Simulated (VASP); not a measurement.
The system is BN.

```
B N
1.0
     0.00000    1.80483    1.80483
     1.80483    0.00000    1.80483
     1.80483    1.80483    0.00000
B N
1 1
Cartesian
  0.0000 0.0000 0.0000
  0.9024 0.9024 0.9024
```

Base run:

- Program: VASP 6.6.1
- Functional: PBE
- Potentials or basis: VASP PAW PBE potentials, release 64 (B, N)
- Cutoff: 600 eV
- k mesh: 10 × 10 × 10
- Occupations: gaussian, width 0.01 eV
- Spin: no spin polarisation

Its results: band gap on the k mesh 4.46 eV (least direct gap 8.84 eV); pressure 4.7 GPa.

Task: The run is repeated on the same cell with these changes: functional from PBE to r2SCAN; cutoff from 600 eV to 660 eV. What comes out?

Result: Band gap on the k mesh 4.98 eV (least direct gap 9.55 eV); pressure 1.2 GPa.

Caveats: the cell stands under pressure (at least some runs); the PAW data sets were made with another functional, which shifts forces and pressure a little (at least some runs).

A k mesh can miss the band edges.

Wall-clock times with 2 atoms in the input: PBE single point, 5.6 s; r2SCAN single point, 25 s. They ran on one MPI rank of Intel Xeon 8481C. Launch command: `mpirun -np 1 vasp_std > vasp.out`. Each time covers all that its run computed. The hosts were shared, so the times are rough.
